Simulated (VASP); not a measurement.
Set up this calculation in VASP 6.6.1, as the native input.

```
Task                   : single point
Functional             : PBEsol
Potentials or basis    : VASP PAW PBE potentials, release 64 (Al, C, H)
Cutoff                 : 520 eV
k mesh                 : 3 × 3 × 1
Occupations            : gaussian, width 0.1 eV
Spin                   : no spin polarisation
Dipole correction      : no
Further INCAR settings : ALGO = Normal; EDIFF = 1e-06; NBANDS = 34; NELMDL = -8
```

The structure of Al12H2C lies in POSCAR:

```
Al12H2C
1.0
    5.7275650000      0.0000000000      0.0000000000
    2.8637820000      4.9602170000      0.0000000000
    0.0000000000      0.0000000000     15.6765370000
Al C H
12 1 2
Direct
    0.1666666208      0.1666667003      0.0637895984
    0.6666667081      0.1666667003      0.0637895984
    0.1666666712      0.6666665995      0.0637895984
    0.6666667585      0.6666665995      0.0637895984
   -0.1730878464      0.3359689707      0.2121132365
    0.3265012456      0.3370050141      0.2088250741
   -0.1730548533      0.8379349129      0.2121875514
    0.3268179814      0.8367916162      0.2112444222
   -0.0036983892      0.0023216726      0.3528181001
    0.4920350461      0.0019894291      0.3589354588
    0.0441511739      0.4781181952      0.3644324636
    0.4928681687      0.5062677701      0.3587663525
    0.7087634219      0.6475882003      0.4358408365
    0.6977882768      0.8047188258      0.4802484120
    0.6915243746      0.5054393790      0.4804499233
```

The input as run:

INCAR

```
  PREC = Accurate
  ENCUT = 520
  EDIFF = 1E-6
  ISMEAR = 0
  SIGMA = 0.1
  LREAL = F
  LASPH = T
  NELM = 120
  ALGO = Normal
  ISIF = 2
  LWAVE = F
  LCHARG = F
  GGA = PS
  NBANDS = 34
  GGA_COMPAT = F
  NELMDL = -8
```

KPOINTS

```
regular mesh
0
Gamma
  3 3 1
```

Potentials or basis: VASP PAW PBE potentials, release 64 (Al, C, H).

The run is started by

```console
$ cat potpaw_PBE.64/Al/POTCAR potpaw_PBE.64/C/POTCAR potpaw_PBE.64/H/POTCAR > POTCAR
$ mpirun -np 1 vasp_std > vasp.out
```

It gave:

| Quantity | Value |
| --- | --- |
| Largest force | 0.133 eV/Å |
| Band gap on the k mesh | zero (bands 21 and 22 overlap by 0.27 eV) |

Caveat: the k points lie up to 0.42 Å⁻¹ apart; there is no dipole correction, which matters where the two faces differ; the PAW data sets were made with another functional, which shifts forces and pressure a little.

Run time: 4 min on 1 thread of Intel(R) Xeon(R) Processor (Emerald Rapids), with other jobs on the host, peak memory 0.62 GiB.
